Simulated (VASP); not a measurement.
MoWSeS3 (an interface model): single point with PBEsol+D3(BJ)

MoWSeS3 (an interface model):

```xyz
6
Lattice="3.1496 0.0000 0.0000 -1.5748 2.7277 0.0000 0.0000 0.0000 24.5400" Properties=species:S:1:pos:R:3 pbc="T T T"
S     1.5748    0.9092    7.7476
S     1.5748    0.9092   10.8679
S     0.0000    0.0000   13.5839
W     0.0000    1.8184    9.3108
Mo    0.0000    1.8184   15.1177
Se    0.0000    0.0000   16.8321
```

| Quantity | Value |
| --- | --- |
| Program | VASP 6.6.1 |
| Task | single point |
| Functional | PBEsol |
| Dispersion | D3(BJ) |
| Potentials or basis | VASP PAW PBE potentials, release 64 (S, W_sv, Mo_sv, Se) |
| Cutoff | 400 eV |
| k mesh | 12 × 12 × 1 |
| Occupations | gaussian, width 0.04 eV |
| Spin | no spin polarisation |
| Dipole correction | yes |
| Further INCAR settings | ALGO = Normal; EDIFF = 1e-06; NBANDS = 35; NELMDL = -8 |

```
Largest force              : 0.051 eV/Å
Band gap on the k mesh     : 0.81 eV (least direct gap 1.70 eV)
Dispersion energy per atom : -0.338 eV
```

Forces on the atoms (eV/Å):
```
S    0.000  0.000 -0.022
S    0.000  0.000  0.019
S    0.000  0.000 -0.003
W    0.000  0.000 -0.002
Mo   0.000  0.000 -0.043
Se   0.000  0.000  0.051
```

Levels at points of the mesh, in eV from the valence-band top:
```tsv
k point	band 22	band 23	band 24	band 25	band 26	band 27	band 28	band 29	band 30	band 31
(0.00, 0.00, 0.00)	-2.30	-1.91	-1.91	-1.22	0.00	2.10	2.10	2.34	2.34	2.50
(0.50, 0.00, 0.00)	-2.56	-1.94	-1.75	-1.40	-1.38	1.57	1.91	2.30	2.61	2.92
```

Run time: 91 s on 1 thread of Intel(R) Xeon(R) Processor (Emerald Rapids), on a shared host, peak memory 0.36 GiB.

Caveat: the PAW data sets were made with another functional, which shifts forces and pressure a little; spin-orbit coupling is left out, which moves the levels of the heavy elements.
